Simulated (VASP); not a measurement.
# MnO2 (P4_2/mnm) in VASP: further runs

Runs on MnO2. Level: PBE. Tasks: single point.

Everything below comes from runs of VASP 6.6.1. Logs are shortened: lines on timing, memory, paths and dates and some standing lists are left out, and cuts for length are marked.

## 1. The cell of the first run

Symmetry: P4_2/mnm, No. 136, tetragonal system. Conventional cell: a = 4.398 Å, b = 4.398 Å, c = 2.873 Å, α = 90.00°, β = 90.00°, γ = 90.00°. Within 2.5 Å of Mn (site symmetry mmm) lie 6 O at 1.88 to 1.90 Å. O (site symmetry m2m) has 3 Mn at 1.88 to 1.90 Å and 1 O at 2.42 Å within 2.5 Å.

## 2. Single point, PBE

File INCAR:

```
SYSTEM = MnO2
PREC = Accurate
ENCUT = 520
EDIFF = 1E-6
ISMEAR = -1
SIGMA = 0.02
LREAL = .False.
LASPH = .True.
NELM = 80
ALGO = Normal
ISIF = 2
LWAVE = .False.
LCHARG = .False.
GGA = PE
NBANDS = 34
```

File KPOINTS:

```
Automatic mesh
0
Gamma
  5 5 7
  0 0 0
```

File POSCAR:

```
MnO2
1.0
    4.3983000000      0.0000000000      0.0000000000
    0.0000000000      4.3983000000      0.0000000000
    0.0000000000      0.0000000000      2.8730000000
Mn O
2 4
Direct
    0.0000000000      0.0000000000      0.0000000000
    0.5000000000      0.5000000000      0.5000000000
    0.3051500000      0.3051500000      0.0000000000
    0.1948500000      0.8051500000      0.5000000000
    0.6948500000      0.6948500000      0.0000000000
    0.8051500000      0.1948500000      0.5000000000
```

Potentials or basis: VASP PAW PBE potentials, release 64 (Mn_pv, O).

Run with:

```console
cat potpaw_PBE.64/Mn_pv/POTCAR potpaw_PBE.64/O/POTCAR > POTCAR
mpirun -np 1 vasp_std > vasp.out
```

OUTCAR:

```text
SYSTEM = MnO2
   PREC = Accurate
   ENCUT = 520
   EDIFF = 1E-6
   ISMEAR = -1
   LREAL = .False.
   LASPH = .True.
   NELM = 80
   ISIF = 2
   GGA = PE

 ion  position               nearest neighbor table
   1  0.000  0.000  0.000-   4 1.88   6 1.88   4 1.88   6 1.88   5 1.90   3 1.90
   2  0.500  0.500  0.500-   3 1.88   5 1.88   3 1.88   5 1.88   4 1.90   6 1.90
   3  0.305  0.305  0.000-   2 1.88   2 1.88   1 1.90
   4  0.195  0.805  0.500-   1 1.88   1 1.88   2 1.90
   5  0.695  0.695  0.000-   2 1.88   2 1.88   1 1.90
   6  0.805  0.195  0.500-   1 1.88   1 1.88   2 1.90

  LATTYP: Found a simple tetragonal cell.
 ALAT       =     4.3983000000
 C/A-ratio  =     0.6532069209

  Lattice vectors:

 A1 = (   4.3983000000,   0.0000000000,   0.0000000000)
 A2 = (   0.0000000000,   4.3983000000,   0.0000000000)
 A3 = (   0.0000000000,   0.0000000000,   2.8730000000)

Analysis of symmetry for initial positions (statically):
=====================================================================
 Subroutine PRICEL returns:
 Original cell was already a primitive cell.

 Routine SETGRP: Setting up the symmetry group for a
 simple tetragonal supercell.

 Subroutine GETGRP returns: Found 16 space group operations
 (whereof  8 operations were pure point group operations)
 out of a pool of 16 trial point group operations.

The static configuration has the point symmetry D_2h.
 The point group associated with its full space group is D_4h.

Analysis of symmetry for dynamics (positions and initial velocities):
=====================================================================
 Subroutine PRICEL returns:
 Original cell was already a primitive cell.

 Routine SETGRP: Setting up the symmetry group for a
 simple tetragonal supercell.

 Subroutine GETGRP returns: Found 16 space group operations
 (whereof  8 operations were pure point group operations)
 out of a pool of 16 trial point group operations.

The dynamic configuration has the point symmetry D_2h.
 The point group associated with its full space group is D_4h.

 Subroutine INISYM returns: Found 16 space group operations
 (whereof  8 operations are pure point group operations),
 and found     1 'primitive' translations

----------------------------------------------------------------------------------------

                                     Primitive cell

  volume of cell :      55.5783

  direct lattice vectors                    reciprocal lattice vectors
     4.398300000  0.000000000  0.000000000     0.227360571  0.000000000  0.000000000
     0.000000000  4.398300000  0.000000000     0.000000000  0.227360571  0.000000000
     0.000000000  0.000000000  2.873000000     0.000000000  0.000000000  0.348068221

  length of vectors
     4.398300000  4.398300000  2.873000000     0.227360571  0.227360571  0.348068221

  position of ions in fractional coordinates (direct lattice)
     0.000000000  0.000000000  0.000000000
     0.500000000  0.500000000  0.500000000
     0.305150000  0.305150000  0.000000000
     0.194850000  0.805150000  0.500000000
     0.694850000  0.694850000  0.000000000
     0.805150000  0.194850000  0.500000000

  ion indices of the primitive-cell ions
   primitive index   ion index
                 1           1
                 2           2
                 3           3
                 4           4
                 5           5
                 6           6

----------------------------------------------------------------------------------------

 KPOINTS: Automatic mesh

Automatic generation of k-mesh.
 Grid dimensions read from file:
 generate k-points for:    5    5    7

 Generating k-lattice:

  Cartesian coordinates                     Fractional coordinates (reciprocal lattice)
     0.045472114  0.000000000  0.000000000     0.200000000  0.000000000  0.000000000
     0.000000000  0.045472114  0.000000000     0.000000000  0.200000000  0.000000000
     0.000000000  0.000000000  0.049724032     0.000000000  0.000000000  0.142857143

  Length of vectors
     0.045472114  0.045472114  0.049724032

  Shift w.r.t. Gamma in fractional coordinates (k-lattice)
     0.000000000  0.000000000  0.000000000

 Subroutine IBZKPT returns following result:
 ===========================================

 Found     24 irreducible k-points:

 Following reciprocal coordinates:
            Coordinates               Weight
  0.000000  0.000000  0.000000      1.000000
  0.200000  0.000000  0.000000      4.000000
  0.400000  0.000000  0.000000      4.000000
  0.200000  0.200000  0.000000      4.000000
  0.400000  0.200000  0.000000      8.000000
  0.400000  0.400000  0.000000      4.000000
[... 16 lines left out ...]
  0.400000  0.200000  0.428571     16.000000
  0.400000  0.400000  0.428571      8.000000
   k-points           NKPTS =     24   k-points in BZ     NKDIM =     24   number of bands    NBANDS=     34
   number of dos      NEDOS =    301   number of ions     NIONS =      6
   total plane-waves  NPLWV =  31104
   dimension x,y,z NGX =    36 NGY =   36 NGZ =   24
   dimension x,y,z NGXF=    72 NGYF=   72 NGZF=   48
   ions per type =               2   4
   NGX,Y,Z   is equivalent  to a cutoff of  13.61, 13.61, 13.89 a.u.
   NGXF,Y,Z  is equivalent  to a cutoff of  27.21, 27.21, 27.78 a.u.
 SYSTEM =  MnO2
   PREC   = accura    normal or accurate (medium, high low for compatibility)
   ISTART =      0    job   : 0-new  1-cont  2-samecut
   ICHARG =      2    charge: 1-file 2-atom 10-const
   ISPIN  =      1    spin polarized calculation?
   LNONCOLLINEAR =      F non collinear calculations
   LSORBIT =      F    spin-orbit coupling
   LASPH  =      T    aspherical Exc in radial PAW
   ENCUT  =  520.0 eV  38.22 Ry    6.18 a.u.   8.18  8.18  5.34*2*pi/ulx,y,z
   NELM   =     80;   NELMIN=  2; NELMDL= -5     # of ELM steps
   EDIFF  = 0.1E-05   stopping-criterion for ELM
   LREAL  =      F    real-space projection
   EDIFFG = 0.1E-04   stopping-criterion for IOM
   NSW    =      0    number of steps for IOM
   IBRION =     -1    ionic relax: 0-MD 1-quasi-New 2-CG
   NFREE  =      0    steps in history (QN), initial steepest desc. (CG)
   ISIF   =      2    stress and relaxation
   ISYM   =      2    0-nonsym 1-usesym 2-fastsym
   POTIM  = 0.5000    time-step for ionic-motion
   TEBEG  =    0.0;   TEEND  =   0.0 temperature during run
   PSTRESS=    0.0 pullay stress
   NELECT =      50.0000    total number of electrons
   NUPDOWN=      -1.0000    fix difference up-down
   EMIN   =  10.00;   EMAX   =-10.00  energy-range for DOS
   EFERMI =   0.00;   METHOD = LEGACY
   ISMEAR =    -1;   SIGMA  =   0.02  broadening in eV -4-tet -1-fermi 0-gaus
   EFERMI_NEDOS =   21; number of points for ismear=-14 and -15
   IALGO  =     38    algorithm
   IMIX   =      4    mixing-type and parameters
     AMIX     =   0.40;   BMIX     =  1.00
     AMIX_MAG =   1.60;   BMIX_MAG =  1.00
  volume/ion in A,a.u.               =       9.26        62.51
  Fermi-wavevector in a.u.,A,eV,Ry     =   1.580386  2.986496 33.982164  2.497619
  Thomas-Fermi vector in A             =   2.680621
   LORBIT       =      0    0 simple, 1 ext, 2 COOP (PROOUT), +10 PAW based schemes
   GGA     = PE    functional components
[... 5 lines left out ...]
 non-spin polarized calculation
  energy-cutoff  :      520.00
  volume of cell :       55.58
 maximum number of plane-waves:      1510
 NGX is ok and might be reduce to    36
   NGX = 17   NGY = 17   NGZ = 11

 number of electron      49.9999968 magnetization

 Free energy of the ion-electron system (eV)
  ---------------------------------------------------
  ext. energy  EPLUGINS =         0.00000000
  ---------------------------------------------------
  free energy    TOTEN  =       -46.40476128 eV

  energy without entropy =      -46.39027138  energy(sigma->0) =      -46.39751633

 E-fermi :   5.3499     XC(G=0): -12.0469

 val. band max:        5.3495730980   @ k =   0.4000   0.0000   0.0000
 cond. band min:       5.3525218454   @ k =   0.4000   0.2000   0.4286
 fundamental gap:      0.0029487474
 Fermi energy:         5.3499352530

 k-point     1 :       0.0000    0.0000    0.0000
  band No.  band energies     occupation
      1     -43.5616      2.00000
      2     -43.5616      2.00000
      3     -43.4135      2.00000
      4     -43.4135      2.00000
      5     -43.3215      2.00000
      6     -43.3125      2.00000
[... 26 lines left out ...]
     33      13.1655      0.00000
     34      16.6333      0.00000

 k-point     2 :       0.2000    0.0000    0.0000
  band No.  band energies     occupation
      1     -43.5612      2.00000
      2     -43.5612      2.00000
      3     -43.4142      2.00000
      4     -43.4141      2.00000
      5     -43.3206      2.00000
      6     -43.3134      2.00000
[... 26 lines left out ...]
     33      13.6878      0.00000
     34      16.5907      0.00000

 k-point     3 :       0.4000    0.0000    0.0000
  band No.  band energies     occupation
      1     -43.5604      2.00000
      2     -43.5604      2.00000
      3     -43.4151      2.00000
      4     -43.4151      2.00000
      5     -43.3184      2.00000
      6     -43.3156      2.00000
[... 26 lines left out ...]
     33      14.8769      0.00000
     34      16.0446      0.00000

 k-point     4 :       0.2000    0.2000    0.0000
  band No.  band energies     occupation
      1     -43.5619      2.00000
      2     -43.5603      2.00000
      3     -43.4151      2.00000
      4     -43.4135      2.00000
      5     -43.3199      2.00000
      6     -43.3141      2.00000
[... 26 lines left out ...]
     33      14.1703      0.00000
     34      16.8145      0.00000

 k-point     5 :       0.4000    0.2000    0.0000
  band No.  band energies     occupation
      1     -43.5615      2.00000
      2     -43.5605      2.00000
      3     -43.4151      2.00000
      4     -43.4141      2.00000
      5     -43.3181      2.00000
      6     -43.3159      2.00000
[... 621 lines left out ...]
 k-point    22 :       0.2000    0.2000    0.4286
  band No.  band energies     occupation
      1     -43.5529      2.00000
      2     -43.5521      2.00000
      3     -43.4319      2.00000
      4     -43.4299      2.00000
      5     -43.3966      2.00000
      6     -43.3958      2.00000
[... 26 lines left out ...]
     33      17.0528      0.00000
     34      18.4599      0.00000

 k-point    23 :       0.4000    0.2000    0.4286
  band No.  band energies     occupation
      1     -43.5530      2.00000
      2     -43.5525      2.00000
      3     -43.4315      2.00000
      4     -43.4303      2.00000
      5     -43.3963      2.00000
      6     -43.3959      2.00000
[... 26 lines left out ...]
     33      17.1987      0.00000
     34      17.8701      0.00000

 k-point    24 :       0.4000    0.4000    0.4286
  band No.  band energies     occupation
      1     -43.5526      2.00000
      2     -43.5523      2.00000
      3     -43.4312      2.00000
      4     -43.4306      2.00000
      5     -43.3967      2.00000
      6     -43.3964      2.00000
[... 26 lines left out ...]
     33      17.0441      0.00000
     34      17.3726      0.00000

------------------------ aborting loop because EDIFF is reached ----------------------------------------

  FORCE on cell =-STRESS in cart. coord.  units (eV):
  Direction    XX          YY          ZZ          XY          YZ          ZX
  --------------------------------------------------------------------------------------
  -------------------------------------------------------------------------------------
  Total       -1.1366007     -1.1366007     -3.3697733     -0.0000000      0.0000000      0.0000000
  in kB      -32.7652271    -32.7652271    -97.1417544     -0.0000000      0.0000000      0.0000000
  external PRESSURE =     -54.2240695 kB  Pullay stress =       0.0000000 kB

 VOLUME and BASIS-vectors are now :
 -----------------------------------------------------------------------------
  energy-cutoff  :      520.00
  volume of cell :       55.58
      direct lattice vectors                 reciprocal lattice vectors
     4.398300000  0.000000000  0.000000000     0.227360571  0.000000000  0.000000000
     0.000000000  4.398300000  0.000000000     0.000000000  0.227360571  0.000000000
     0.000000000  0.000000000  2.873000000     0.000000000  0.000000000  0.348068221

 POSITION                                       TOTAL-FORCE (eV/Angst)
 -----------------------------------------------------------------------------------
      0.00000      0.00000      0.00000        -0.000000     -0.000000      0.000000
      2.19915      2.19915      1.43650        -0.000000     -0.000000      0.000000
      1.34214      1.34214      0.00000        -0.239554     -0.239554     -0.000000
      0.85701      3.54129      1.43650         0.239554     -0.239554     -0.000000
      3.05616      3.05616      0.00000         0.239554      0.239554      0.000000
      3.54129      0.85701      1.43650        -0.239554      0.239554      0.000000
 -----------------------------------------------------------------------------------
    total drift:                                0.000000      0.000000      0.000000

  FREE ENERGIE OF THE ION-ELECTRON SYSTEM (eV)
  ---------------------------------------------------
  free  energy   TOTEN  =       -46.4047612778 eV

  energy  without entropy=      -46.3902713806  energy(sigma->0) =      -46.39751633
```

Wall time 36 s (1 thread of Intel Xeon 6975P-C, shared host); peak memory 0.19 GiB.

Results:

* Free energy: -46.4048 eV
* Pressure: -5.4 GPa
* Largest force: 0.339 eV/Å
* Band gap on the k mesh: zero (band 25 reaches 5.54 eV, above the bottom of band 26 at 4.80 eV)

Forces on the atoms (eV/Å):
```
Mn   0.000  0.000  0.000
Mn   0.000  0.000  0.000
O   -0.240 -0.240  0.000
O    0.240 -0.240  0.000
O    0.240  0.240  0.000
O   -0.240  0.240  0.000
```

Caveat: the run has no spin polarisation; semilocal functionals often make such compounds metallic where correlation or magnetic order opens a gap, which also shifts bond lengths. With open d or f shells a metallic result of PBE can be an artefact of self-interaction; +U or a hybrid may open a gap.

[end of part 1 of 2]
